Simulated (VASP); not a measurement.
Here is a VASP 6.6.1 calculation.

INCAR

```
SYSTEM = RuS2
PREC = Accurate
ENCUT = 520
EDIFF = 1E-7
ISMEAR = 0
SIGMA = 0.02
LREAL = .False.
LASPH = .True.
NELM = 100
ALGO = Normal
ISIF = 2
LWAVE = .False.
LCHARG = .False.
GGA = PE
NBANDS = 64
```

KPOINTS

```
regular mesh
0
Gamma
  6 6 6
  0 0 0
```

File POSCAR:

```
RuS2
1.0
    5.6489719693      0.0000000000      0.0000000000
    0.0000000000      5.6489719693      0.0000000000
    0.0000000000      0.0000000000      5.6489719693
Ru S
4 8
Direct
    0.0000000000      0.5000000000      0.5000000000
    0.5000000000      0.5000000000      0.0000000000
    0.5000000000      0.0000000000      0.5000000000
    0.0000000000      0.0000000000      0.0000000000
    0.3866816897      0.1133183103      0.8866816897
    0.1133183103      0.8866816897      0.3866816897
    0.8866816897      0.3866816897      0.1133183103
    0.6133183103      0.6133183103      0.6133183103
    0.3866816897      0.3866816897      0.3866816897
    0.1133183103      0.6133183103      0.8866816897
    0.8866816897      0.1133183103      0.6133183103
    0.6133183103      0.8866816897      0.1133183103
```

Potentials or basis: VASP PAW PBE potentials, release 64 (Ru_pv, S).

Command:

```sh
$ cat potpaw_PBE.64/Ru_pv/POTCAR potpaw_PBE.64/S/POTCAR > POTCAR
$ mpirun -np 1 vasp_std > vasp.out
```

Question: Predict the band gap on the k mesh.

Answer: 0.59 eV (least direct gap 0.81 eV).

Question: Predict the largest force.

Answer: 0.036 eV/Å.

Forces on the atoms (eV/Å):
```
Ru   0.000  0.000  0.000
Ru   0.000  0.000  0.000
Ru   0.000  0.000  0.000
Ru   0.000  0.000  0.000
S    0.021 -0.021  0.021
S   -0.021  0.021  0.021
S    0.021  0.021 -0.021
S   -0.021 -0.021 -0.021
S    0.021  0.021  0.021
S   -0.021 -0.021  0.021
S    0.021 -0.021 -0.021
S   -0.021  0.021 -0.021
```

A k mesh can miss the band edges.

The PBE single point behind this (12 atoms in its input) took 3.8 min (wall time) on one MPI rank of Intel Xeon Platinum 8259CL (Skylake/Cascade Lake). The host was shared with other jobs, which can slow a run.
